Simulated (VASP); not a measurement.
Here is a VASP 6.6.1 calculation.

INCAR

```
SYSTEM = K8Ta8HO24
PREC = Accurate
ENCUT = 520
EDIFF = 1E-6
ISMEAR = -1
SIGMA = 0.01
LREAL = Auto
LASPH = .TRUE.
NELM = 200
ALGO = Normal
ISIF = 2
LWAVE = .FALSE.
LCHARG = .FALSE.
ISPIN = 2
MAGMOM = 0.024 0.024 0.024 0.024 0.024 0.024 0.024 0.024 0.024 0.024 0.024 0.024 0.024 0.024 0.024 0.024 0.024 0.024 0.024 0.024 0.024 0.024 0.024 0.024 0.024 0.024 0.024 0.024 0.024 0.024 0.024 0.024 0.024 0.024 0.024 0.024 0.024 0.024 0.024 0.024 0.024
LORBIT = 11
NUPDOWN = 1.0
LMAXMIX = 4
GGA = PE
NBANDS = 182
GGA_COMPAT = .FALSE.
```

Contents of KPOINTS:

```
Automatic mesh
0
Gamma
  1 1 1
  0.25 0.25 0.25
```

Contents of POSCAR:

```
K8Ta8HO24
1.0
    8.0464028700      0.0000000000      0.0000000000
    0.0000000000      8.0464028700      0.0000000000
    0.0000000000      0.0000000000      8.0464028700
K Ta O H
8 8 24 1
Direct
    0.2523728967      0.2486882688      0.2499740608
    0.2686386743      0.2493653416      0.7445878732
    0.2532933079      0.7492928328      0.2535465888
    0.2539127152      0.7493880306      0.7476245096
    0.7502317616      0.2491974404      0.2509368512
    0.7336564047      0.2493468240      0.7436816298
    0.7492536848      0.7496240367      0.2545211858
    0.7500964217      0.7495379112      0.7486398702
    0.0011463508     -0.0122523072      0.0050177701
    0.0019063177      0.0000525701      0.5045643458
    0.0015389485      0.5110071005      0.0044984076
    0.0014041057      0.4986008114      0.5031627257
    0.5011557419     -0.0020891323     -0.0006237570
    0.5018300805     -0.0014998006      0.4979592825
    0.5014397197      0.4993601569     -0.0001995923
    0.5014023117      0.4998728084      0.4981179870
    0.0036213698      0.2494290968     -0.0238968895
    0.0004308758      0.0056653887      0.2483918631
    0.2513379000     -0.0020407877      0.0004102454
    0.0017001386      0.2499026003      0.5046119447
    0.0012867862      0.0003077151      0.7520579193
    0.2518348923     -0.0002537780      0.4997445523
    0.0035579874      0.7492272134      0.0032374715
    0.0013623479      0.4931264397      0.2480169129
    0.2510432342      0.5011506465      0.0009883920
    0.0017292199      0.7499451739      0.4987158939
    0.0022360302      0.4984576419      0.7516230666
    0.2519208934      0.4996070996      0.4995555237
    0.5020688207      0.2496259549      0.0002980214
    0.5017315271     -0.0007003129      0.2501461874
    0.7532140881     -0.0015563476      0.0009606777
    0.5014450637      0.2499924541      0.4987818861
    0.5018241151     -0.0006758299      0.7499910329
    0.7514900879      0.0000165291      0.5002664004
    0.5022379646      0.7493995885      0.0003934677
    0.5019817010      0.5001500751      0.2501867024
    0.7529143268      0.5008003036      0.0015353445
    0.5016692633      0.7497979032      0.4996607882
    0.5019352207      0.5001802750      0.7498877570
    0.7515611756      0.4998023421      0.5001533064
   -0.0009384318      0.2496106686     -0.1454560527
```

Potentials or basis: VASP PAW PBE potentials, release 64 (K_sv, Ta_pv, O, H).

Run with:

```console
$ cat potpaw_PBE.64/K_sv/POTCAR potpaw_PBE.64/Ta_pv/POTCAR potpaw_PBE.64/O/POTCAR potpaw_PBE.64/H/POTCAR > POTCAR
$ mpirun -np 1 vasp_std > vasp.out
```

Predict the pressure.

2.8 GPa.

Estimate the largest force.

0.128 eV/Å.

Stress tensor (GPa, compression positive):
```
 1.79 -0.01  0.00
-0.01  4.76  0.00
 0.00  0.00  1.79
```

Caveat: the k points lie up to 0.39 Å⁻¹ apart; the total moment is fixed, so each spin has its own Fermi level and the state may be an excited one.

Run time: the PBE single point behind this (41 atoms in its input) took 27 min (wall time) on one MPI rank of Intel Xeon Platinum 8259CL (Skylake/Cascade Lake). The host was shared, so the time is rough.
